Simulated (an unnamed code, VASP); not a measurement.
# PtS2: VASP beside the unnamed code

INCAR

```
PREC     = Accurate       # precision mode
ENCUT    = 600            # plane-wave cutoff, eV
EDIFF    = 1E-7           # SCF threshold, eV
ISMEAR   = 0              # smearing method
SIGMA    = 0.1            # smearing width, eV
LREAL    = F              # projectors in reciprocal space
LASPH    = T              # aspherical terms in the spheres
NELM     = 80             # most SCF steps
ALGO     = Normal         # electronic algorithm
ISIF     = 3              # what is computed and relaxed
LWAVE    = F              # write WAVECAR
LCHARG   = F              # write CHGCAR
GGA      = PE             # functional
IVDW     = 12             # dispersion correction
IBRION   = 2              # ionic algorithm
NSW      = 80             # ionic steps
EDIFFG   = -0.025         # ionic threshold
```

The input KPOINTS:

```
Automatic mesh
0
Gamma
  4 4 2
```

POSCAR

```
PtS2
1.0
   -1.7999742211      2.9671349004     -0.0671122270
    0.0388274539     -2.0723716528      5.4752176161
    5.3833155463      2.9575467770     -0.0192210302
Pt S
2 4
Direct
    0.4595827004      0.9857603509      0.4961367420
    0.0220403005     -0.0210184235      0.0087916195
    0.1185819620      0.2383724415      0.3586174179
    0.5788836128      0.1901928077      0.8726725715
    0.3785635919      0.7878233056      0.1217348287
    0.9423478324      0.8188695179      0.6420468204
```

Input for the unnamed code:

```yaml
crystal:
  lattice:
    - [-1.7999742211, 2.9671349004, -0.067112227]
    - [0.0388274539, -2.0723716528, 5.4752176161]
    - [5.3833155463, 2.957546777, -0.0192210302]
  atoms:
    - { symbol: Pt, position: [0.4595827004, 0.9857603509, 0.496136742] }
    - { symbol: Pt, position: [0.0220403005, -0.0210184235, 0.0087916195] }
    - { symbol: S, position: [0.118581962, 0.2383724415, 0.3586174179] }
    - { symbol: S, position: [0.5788836128, 0.1901928077, 0.8726725715] }
    - { symbol: S, position: [0.3785635919, 0.7878233056, 0.1217348287] }
    - { symbol: S, position: [0.9423478324, 0.8188695179, 0.6420468204] }
basis:
  ecutwfc: 420
kpoints:
  mp_grid: { grid: [4, 4, 2] }
hamiltonian:
  xc: pbe
  dispersion: d3bj
scf:
  occupations: { method: gaussian, width: 0.1 }
  lower_state_search: "off"
output:
  forces: true
  stress: true
  eigenvalues: true
relax:
  adjacent_minimum: "off"
  f_tol: 0.025
  max_steps: 60
  cell: { stress_tol: 0.25 }
```

Change from the starting cell: cell x2, atoms moved at random (sigma 0.15 Å) and cell strained at random (1.5 %), then relaxed without symmetry.

Alike in both runs: task relaxation of cell and atoms; functional PBE; dispersion D3(BJ); k mesh 4 × 4 × 2; occupations gaussian, width 0.1 eV; no spin polarisation.

```csv
,VASP,unnamed code
version,VASP 6.6.1,unnamed code
potentials or method,"VASP PAW PBE potentials, release 64 (Pt, S)","scalar-relativistic, plane waves, PAW"
plane-wave cutoff (eV),600,420
valence electrons in the cell,44,60
```

```tsv
	VASP	unnamed code	unnamed code less VASP
gap on the k mesh at the Fermi level, each at its own relaxed structure (eV)	0.84	0.82	-0.014
relaxed volume (Å³/atom)	19.22	19.25	+0.031
relaxed length of the cell vector where the two differ most in proportion (Å)	6.132	6.140	+0.0079
```

VASP's potentials hold 44 valence electrons a cell and the unnamed code's 60, so a difference there can come from the potentials and not from the codes.

The k mesh is coarse, so the values compare programs but aren't converged. Spin-orbit coupling is off throughout.

Time and hardware:

- unnamed code: 36 s of wall time on 1 thread of an Intel Xeon Platinum 8559C (Emerald Rapids), started by `dft run input.yaml --threads 1 --pin off --max-ram 2048MiB --backend cpu --events-out ev --progress --plain --runs-dir out`.

Each run was timed once on a host shared with other jobs, which can slow it. The unnamed code's time covers its whole relaxation, of 7 steps. The unnamed code was a development build. These times show the scale of the cost.
